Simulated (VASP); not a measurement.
# Ni (Im-3m) in VASP: notebook

The runs below take Ni through single point, with PBE.

All numbers are computed with VASP 6.6.1; they aren't measurements. Logs are shortened: lines on timing, memory, paths and dates and some standing lists are left out, and cuts for length are marked.

## 1. The cell of the first run

Symmetry: Im-3m, No. 229, cubic system. Conventional cell: a = 2.802 Å, b = 2.802 Å, c = 2.802 Å, α = 90.00°, β = 90.00°, γ = 90.00°. Within 3.2 Å of Ni (site symmetry m-3m) lie 14 Ni at 2.43 to 2.80 Å.

This isn't the form of Ni at room conditions, which is fcc.

## 2. Single point, PBE, collinear spin, ferromagnetic start

INCAR reads:

```
SYSTEM = Ni
PREC = Accurate ; ENCUT = 520
EDIFF = 1E-7 ; ISMEAR = -1
SIGMA = 0.08 ; LREAL = .FALSE.
LASPH = .TRUE. ; NELM = 150
ALGO = Normal ; ISIF = 2
LWAVE = .FALSE. ; LCHARG = .TRUE.
ISPIN = 2 ; MAGMOM = 1.5
LORBIT = 11 ; LMAXMIX = 4
GGA = PE ; LELF = .TRUE.
LVHAR = .TRUE. ; NBANDS = 15
```

KPOINTS reads:

```
Automatic mesh
0
G
  18 18 18
  0 0 0
```

POSCAR reads:

```
Ni
1.0
   -1.4009198426      1.4009198426      1.4009198426
    1.4009198426     -1.4009198426      1.4009198426
    1.4009198426      1.4009198426     -1.4009198426
Ni
1
Direct
    0.0000000000      0.0000000000      0.0000000000
```

Potentials or basis: VASP PAW PBE potentials, release 64 (Ni).

Launch:

```console
$ cat potpaw_PBE.64/Ni/POTCAR > POTCAR
$ mpirun -np 1 vasp_std > vasp.out
```

OUTCAR:

```text
SYSTEM = Ni
   PREC = Accurate
   ENCUT = 520
   EDIFF = 1E-7
   ISMEAR = -1
   LREAL = .FALSE.
   LASPH = .TRUE.
   NELM = 150
   ISIF = 2
   ISPIN = 2
   LORBIT = 11
   GGA = PE

 ion  position               nearest neighbor table
   1  0.000  0.000  0.000-

  LATTYP: Found a body centered cubic cell.
 ALAT       =     2.8018396852

  Lattice vectors:

 A1 = (  -1.4009198426,   1.4009198426,   1.4009198426)
 A2 = (   1.4009198426,  -1.4009198426,   1.4009198426)
 A3 = (   1.4009198426,   1.4009198426,  -1.4009198426)

Analysis of symmetry for initial positions (statically):
=====================================================================
 Subroutine PRICEL returns:
 Original cell was already a primitive cell.

 Routine SETGRP: Setting up the symmetry group for a
 body centered cubic supercell.

 Subroutine GETGRP returns: Found 48 space group operations
 (whereof 48 operations were pure point group operations)
 out of a pool of 48 trial point group operations.

The static configuration has the point symmetry O_h .

Analysis of symmetry for dynamics (positions and initial velocities):
=====================================================================
 Subroutine PRICEL returns:
 Original cell was already a primitive cell.

 Routine SETGRP: Setting up the symmetry group for a
 body centered cubic supercell.

 Subroutine GETGRP returns: Found 48 space group operations
 (whereof 48 operations were pure point group operations)
 out of a pool of 48 trial point group operations.

The dynamic configuration has the point symmetry O_h .

Analysis of structural, dynamic, and magnetic symmetry:
=====================================================================
 Subroutine PRICEL returns:
 Original cell was already a primitive cell.

 Routine SETGRP: Setting up the symmetry group for a
 body centered cubic supercell.

 Subroutine GETGRP returns: Found 48 space group operations
 (whereof 48 operations were pure point group operations)
 out of a pool of 48 trial point group operations.

The overall configuration has the point symmetry O_h .

 Subroutine INISYM returns: Found 48 space group operations
 (whereof 48 operations are pure point group operations),
 and found     1 'primitive' translations

----------------------------------------------------------------------------------------

                                     Primitive cell

  volume of cell :      10.9976

  direct lattice vectors                    reciprocal lattice vectors
    -1.400919843  1.400919843  1.400919843     0.000000000  0.356908357  0.356908357
[... 118 lines left out ...]
 maximum number of plane-waves:       321
   NGX =  9   NGY =  9   NGZ =  9

 number of electron      10.0000000 magnetization       1.5000000

 number of electron       9.9999984 magnetization       0.5519804

 Free energy of the ion-electron system (eV)
  ---------------------------------------------------
  ext. energy  EPLUGINS =         0.00000000
  ---------------------------------------------------
  free energy    TOTEN  =        -5.39343811 eV

  energy without entropy =       -5.35626636  energy(sigma->0) =       -5.37485224

 E-fermi :   9.1078     XC(G=0): -13.1874

 val. band max:        9.1043544246   @ k =   0.3889   0.1111  -0.0000
 cond. band min:       9.1095664998   @ k =  -0.2778   0.3333   0.0556
 fundamental gap:      0.0052120752
 Fermi energy:         9.1077998865

 spin component 1

 k-point     1 :       0.0000    0.0000    0.0000
  band No.  band energies     occupation
      1       0.2858      1.00000
      2       6.8412      1.00000
      3       6.8413      1.00000
      4       6.8413      1.00000
      5       8.2177      0.99999
      6       8.2177      0.99999
      7      35.4451      0.00000
      8      35.4451      0.00000
      9      35.4451      0.00000
     10      40.2658      0.00000
     11      40.2658      0.00000
     12      41.1467      0.00000
     13      41.1467      0.00000
     14      41.1467      0.00000
[... 403 lines left out ...]
      4       8.1126      1.00000
      5       8.5410      0.99916
      6      10.3762      0.00000
      7      16.4642      0.00000
      8      25.2717      0.00000
      9      28.6184      0.00000
     10      34.4634      0.00000
     11      39.1092      0.00000
     12      42.7588      0.00000
     13      48.1935      0.00000
     14      51.8296      0.00000
     15      55.0789      0.00000

 [... further k-points ...]

 spin component 2

 k-point     1 :       0.0000    0.0000    0.0000
  band No.  band energies     occupation
      1       0.2719      1.00000
      2       7.4989      1.00000
      3       7.4989      1.00000
      4       7.4989      1.00000
      5       8.7187      0.99234
      6       8.7187      0.99233
      7      35.3425      0.00000
      8      35.3425      0.00000
      9      35.3425      0.00000
     10      40.1956      0.00000
     11      40.1956      0.00000
     12      41.3314      0.00000
     13      41.3314      0.00000
     14      41.3315      0.00000
[... 403 lines left out ...]
      4       8.6774      0.99541
      5       9.1044      0.51077
      6      10.7709      0.00000
      7      16.7393      0.00000
      8      25.3412      0.00000
      9      28.6676      0.00000
     10      34.5198      0.00000
     11      39.1837      0.00000
     12      42.7420      0.00000
     13      48.2967      0.00000
     14      51.8784      0.00000
     15      56.1323      0.00000

 [... further k-points ...]
[... 5 lines left out ...]
  --------------------------------------------------------------------------------------
  -------------------------------------------------------------------------------------
  Total       -0.0046704     -0.0046704     -0.0046704      0.0000000     -0.0000000     -0.0000000
  in kB       -0.6803962     -0.6803962     -0.6803962      0.0000000     -0.0000000     -0.0000000
  external PRESSURE =      -0.6803962 kB  Pullay stress =       0.0000000 kB

 VOLUME and BASIS-vectors are now :
 -----------------------------------------------------------------------------
  energy-cutoff  :      520.00
  volume of cell :       11.00
      direct lattice vectors                 reciprocal lattice vectors
    -1.400919843  1.400919843  1.400919843     0.000000000  0.356908357  0.356908357
     1.400919843 -1.400919843  1.400919843     0.356908357  0.000000000  0.356908357
     1.400919843  1.400919843 -1.400919843     0.356908357  0.356908357  0.000000000

 POSITION                                       TOTAL-FORCE (eV/Angst)
 -----------------------------------------------------------------------------------
      0.00000      0.00000      0.00000         0.000000      0.000000      0.000000
 -----------------------------------------------------------------------------------
    total drift:                                0.000000     -0.000000      0.000000

  FREE ENERGIE OF THE ION-ELECTRON SYSTEM (eV)
  ---------------------------------------------------
  free  energy   TOTEN  =        -5.3934381140 eV

  energy  without entropy=       -5.3562663643  energy(sigma->0) =       -5.37485224

 total charge

# of ion       s       p       d       tot
------------------------------------------
    1        0.487   0.480   8.328   9.295

 magnetization (x)

# of ion       s       p       d       tot
------------------------------------------
    1       -0.004  -0.017   0.582   0.561
```

OSZICAR:

```text
N       E                     dE             d eps       ncg     rms          rms(c)
DAV:   1     0.326199040662E+02    0.32620E+02   -0.41746E+03 12438   0.855E+02
DAV:   2    -0.489419361004E+01   -0.37514E+02   -0.34837E+02 13366   0.160E+02
DAV:   3    -0.627551962775E+01   -0.13813E+01   -0.13681E+01 14339   0.302E+01
DAV:   4    -0.628425696103E+01   -0.87373E-02   -0.87355E-02 14124   0.229E+00
DAV:   5    -0.628436485030E+01   -0.10789E-03   -0.10789E-03 14813   0.228E-01    0.100E+01
DAV:   6    -0.570951128264E+01    0.57485E+00   -0.11857E+01 16985   0.387E+01    0.581E+00
DAV:   7    -0.540920957947E+01    0.30030E+00   -0.22082E+00 15937   0.148E+01    0.188E+00
DAV:   8    -0.539630039867E+01    0.12909E-01   -0.25836E-02 15163   0.106E+00    0.942E-01
DAV:   9    -0.539398121517E+01    0.23192E-02   -0.13271E-03 18977   0.217E-01    0.284E-01
DAV:  10    -0.539342002422E+01    0.56119E-03   -0.88634E-04 18709   0.178E-01    0.559E-02
DAV:  11    -0.539343673464E+01   -0.16710E-04   -0.15496E-05 13817   0.309E-02    0.239E-02
DAV:  12    -0.539343743592E+01   -0.70128E-06   -0.88537E-06 18712   0.262E-02    0.124E-02
DAV:  13    -0.539343783319E+01   -0.39727E-06   -0.45980E-07 14675   0.784E-03    0.435E-03
DAV:  14    -0.539343816475E+01   -0.33156E-06   -0.50695E-07 13291   0.574E-03    0.160E-03
DAV:  15    -0.539343811403E+01    0.50713E-07   -0.20934E-08  9392   0.118E-03
   1 F= -.53934381E+01 E0= -.53748522E+01  d E =-.371717E-01  mag=     0.5520
```

stdout:

```text
POSCAR found type information on POSCAR Ni
 POSCAR found :  1 types and       1 ions
 scaLAPACK will be used
 LDA part: xc-table for (Slater+PW92), standard interpolation
 POSCAR, INCAR and KPOINTS ok, starting setup
 FFT: planning ... GRIDC
 FFT: planning ... GRID_SOFT
 FFT: planning ... GRID
 WAVECAR not read
 entering main loop
```

It took 56 s on 1 thread of AMD EPYC 7R13 (Zen 3), shared host; peak memory 0.13 GiB.

Results:

| Quantity | Value |
| --- | --- |
| Free energy | -5.3934 eV |
| Pressure | -0.1 GPa |
| Net moment | 0.55 μB per cell |
| Site moments | Ni +0.56 μB |
| Valence electrons inside the program's atomic spheres | Ni 9.29 |

## 3. Single point, PBE, collinear spin, ferromagnetic start

INCAR reads:

```
SYSTEM = Ni
PREC = Accurate
ENCUT = 520
EDIFF = 1E-6
ISMEAR = 1
SIGMA = 0.15
LREAL = .False.
LASPH = .True.
NELM = 150
ALGO = Normal
ISIF = 2
LWAVE = .False.
LCHARG = .True.
ISPIN = 2
MAGMOM = 1.5
LORBIT = 11
LMAXMIX = 4
GGA = PE
LELF = .True.
LVHAR = .True.
NBANDS = 15
```

KPOINTS reads:

```
regular mesh
0
Gamma
  18 18 18
  0 0 0
```

POSCAR is that of step 2.

Potentials or basis: VASP PAW PBE potentials, release 64 (Ni).

Launch:

```console
$ cat potpaw_PBE.64/Ni/POTCAR > POTCAR
$ mpirun -np 1 vasp_std > vasp.out
```

OUTCAR:

```text
SYSTEM = Ni
   PREC = Accurate
   ENCUT = 520
   EDIFF = 1E-6
   ISMEAR = 1
   LREAL = .False.
   LASPH = .True.
   NELM = 150
   ISIF = 2
   ISPIN = 2
   LORBIT = 11
   GGA = PE

 ion  position               nearest neighbor table
   1  0.000  0.000  0.000-

  LATTYP: Found a body centered cubic cell.
 ALAT       =     2.8018396852

  Lattice vectors:

 A1 = (  -1.4009198426,   1.4009198426,   1.4009198426)
 A2 = (   1.4009198426,  -1.4009198426,   1.4009198426)
 A3 = (   1.4009198426,   1.4009198426,  -1.4009198426)

Analysis of symmetry for initial positions (statically):
=====================================================================
 Subroutine PRICEL returns:
 Original cell was already a primitive cell.

 Routine SETGRP: Setting up the symmetry group for a
 body centered cubic supercell.

 Subroutine GETGRP returns: Found 48 space group operations
 (whereof 48 operations were pure point group operations)
 out of a pool of 48 trial point group operations.

The static configuration has the point symmetry O_h .

Analysis of symmetry for dynamics (positions and initial velocities):
=====================================================================
 Subroutine PRICEL returns:
[... 625 lines left out ...]
      8      35.3416      0.00000
      9      35.3416      0.00000
     10      40.1921      0.00000
     11      40.1922      0.00000
     12      41.3307      0.00000
     13      41.3307      0.00000
     14      41.3307      0.00000
[... 403 lines left out ...]
      4       8.6866      1.00049
      5       9.1133      0.36569
      6      10.7903     -0.00000
      7      16.7500      0.00000
      8      25.3438      0.00000
      9      28.6687      0.00000
     10      34.5245      0.00000
     11      39.1855      0.00000
     12      42.7431      0.00000
     13      48.2996      0.00000
     14      51.8794      0.00000
     15      56.1633      0.00000

 [... further k-points ...]
[... 5 lines left out ...]
  --------------------------------------------------------------------------------------
  -------------------------------------------------------------------------------------
  Total       -0.0114330     -0.0114330     -0.0114330      0.0000000      0.0000000     -0.0000000
  in kB       -1.6656015     -1.6656015     -1.6656015      0.0000000      0.0000000     -0.0000000
  external PRESSURE =      -1.6656015 kB  Pullay stress =       0.0000000 kB

 VOLUME and BASIS-vectors are now :
 -----------------------------------------------------------------------------
  energy-cutoff  :      520.00
  volume of cell :       11.00
      direct lattice vectors                 reciprocal lattice vectors
    -1.400919843  1.400919843  1.400919843     0.000000000  0.356908357  0.356908357
     1.400919843 -1.400919843  1.400919843     0.356908357  0.000000000  0.356908357
     1.400919843  1.400919843 -1.400919843     0.356908357  0.356908357  0.000000000

 POSITION                                       TOTAL-FORCE (eV/Angst)
 -----------------------------------------------------------------------------------
      0.00000      0.00000      0.00000        -0.000000      0.000000     -0.000000
 -----------------------------------------------------------------------------------
    total drift:                                0.000000     -0.000000      0.000000

  FREE ENERGIE OF THE ION-ELECTRON SYSTEM (eV)
  ---------------------------------------------------
  free  energy   TOTEN  =        -5.3754416371 eV

  energy  without entropy=       -5.3774435346  energy(sigma->0) =       -5.37610894

 total charge

# of ion       s       p       d       tot
------------------------------------------
    1        0.487   0.479   8.330   9.296

 magnetization (x)

# of ion       s       p       d       tot
------------------------------------------
    1       -0.004  -0.017   0.605   0.584
```

stdout:

```text
POSCAR found type information on POSCAR Ni
 POSCAR found :  1 types and       1 ions
 scaLAPACK will be used
 LDA part: xc-table for (Slater+PW92), standard interpolation
 POSCAR, INCAR and KPOINTS ok, starting setup
 FFT: planning ... GRIDC
 FFT: planning ... GRID_SOFT
 FFT: planning ... GRID
 WAVECAR not read
 entering main loop
```

Run time: 46 s. Hardware: 1 thread of AMD EPYC 7R13 (Zen 3), shared host; peak memory 0.13 GiB.

What came out:

```
Free energy                                           : -5.3754 eV
Pressure                                              : -0.2 GPa
Net moment                                            : 0.57 μB per cell
Site moments                                          : Ni +0.58 μB
Valence electrons inside the program's atomic spheres : Ni 9.30
```

Levels at points of the mesh, in eV from the Fermi level:
Spin up:
```tsv
k point	band 3	band 4	band 5	band 6	band 7	band 8
(0.00, 0.00, 0.00)	-2.27	-2.27	-0.85	-0.85	26.36	26.36
(0.50, 0.00, 0.00)	-0.94	-0.71	-0.07	0.31	6.41	19.03
(0.50, 0.50, 0.50)	-0.29	-0.29	-0.29	9.73	9.73	9.73
```
Spin down:
| k point | band 3 | band 4 | band 5 | band 6 | band 7 | band 8 |
| --- | --- | --- | --- | --- | --- | --- |
| (0.00, 0.00, 0.00) | -1.56 | -1.56 | -0.37 | -0.37 | 26.25 | 26.25 |
| (0.50, 0.00, 0.00) | -0.38 | -0.21 | 0.27 | 0.74 | 6.77 | 18.96 |
| (0.50, 0.50, 0.50) | 0.51 | 0.51 | 0.51 | 9.76 | 9.76 | 9.76 |
